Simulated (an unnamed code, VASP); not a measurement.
## CuO in VASP and in the unnamed code

File INCAR:

```
SYSTEM = CuO
  ALGO = Normal
  EDIFF = 1E-6
  ENCUT = 1340
  GGA = PE
  GGA_COMPAT = .FALSE.
  ISIF = 2
  ISMEAR = 0
  LASPH = .TRUE.
  LCHARG = .FALSE.
  LREAL = .FALSE.
  LWAVE = .FALSE.
  NBANDS = 33
  NELM = 120
  PREC = Accurate
  SIGMA = 0.1
```

Contents of KPOINTS:

```
k-points
0
G
  7 7 4
  0 0 0
```

Contents of POSCAR:

```
CuO
1.0
    2.3416500000     -1.7104000000      0.0000000000
    2.3416500000      1.7104000000      0.0000000000
   -0.8525100000      0.0000000000      5.0580600000
Cu O
2 2
Direct
    0.0000000000      0.5000000000      0.0000000000
    0.5000000000      0.0000000000      0.5000000000
    0.5821000000      0.4179000000      0.2500000000
    0.4179000000      0.5821000000      0.7500000000
```

Input for the unnamed code:

```yaml
crystal:
  lattice:
    - [2.34165, -1.7104, 0.0]
    - [2.34165, 1.7104, 0.0]
    - [-0.85251, 0.0, 5.05806]
  atoms:
    - { symbol: Cu, position: [0.0, 0.5, 0.0] }
    - { symbol: Cu, position: [0.5, 0.0, 0.5] }
    - { symbol: O, position: [0.5821, 0.4179, 0.25] }
    - { symbol: O, position: [0.4179, 0.5821, 0.75] }
hamiltonian:
  xc: pbe
  pseudopotentials: { kind: paw }
basis:
  ecutwfc: 420
kpoints:
  mp_grid: { grid: [7, 7, 4] }
scf:
  occupations: { method: gaussian, width: 0.1 }
  lower_state_search: "off"
output:
  forces: true
  stress: true
```

Alike in both runs: task single point; functional PBE; k mesh 7 × 7 × 4; occupations gaussian, width 0.1 eV; no spin polarisation.

|  | VASP | unnamed code |
| --- | --- | --- |
| version | VASP 6.6.1 | unnamed code |
| potentials or method | VASP PAW PBE potentials, release 64 (Cu_sv_GW, O_h) | PAW, plane waves, scalar-relativistic |
| plane-wave cutoff (eV) | 1340 | 420 |
| valence electrons in the cell | 50 | 50 |

The unnamed code gave:

| Item | Value |
| --- | --- |
| pressure (GPa) | 5.8 |
| traceless stress, the component that is largest in VASP (GPa) | -1.13 |
| rms of the force components (eV/Å) | 0.118 |

Task: Which values does VASP return?

Result: Pressure (GPa): 5.3; traceless stress, the component that is largest in VASP (GPa): -1.17; rms of the force components (eV/Å): 0.116.

Atom by atom the forces differ by 0.002 eV/Å (rms over components). With one functional, cell and mesh, what is left measures potentials, basis and numerics.

Run times:

|  | VASP | unnamed code |
| --- | --- | --- |
| wall time | not given | 1.5 s |
| run on | 1 core | 2 threads |
| processor | AMD EPYC 9R14 (Zen 4) | Arm Neoverse V2 |
| launch command | `mpirun -np 1 vasp_std > vasp.out` | `dft run input.yaml --threads 2 --pin off --max-ram 5120MiB --backend cpu --events-out ev --progress --plain --runs-dir out` |

Each time is that of a single run on a shared host, so it is rough. A run may also have computed things that aren't shown. The unnamed code was a development build.
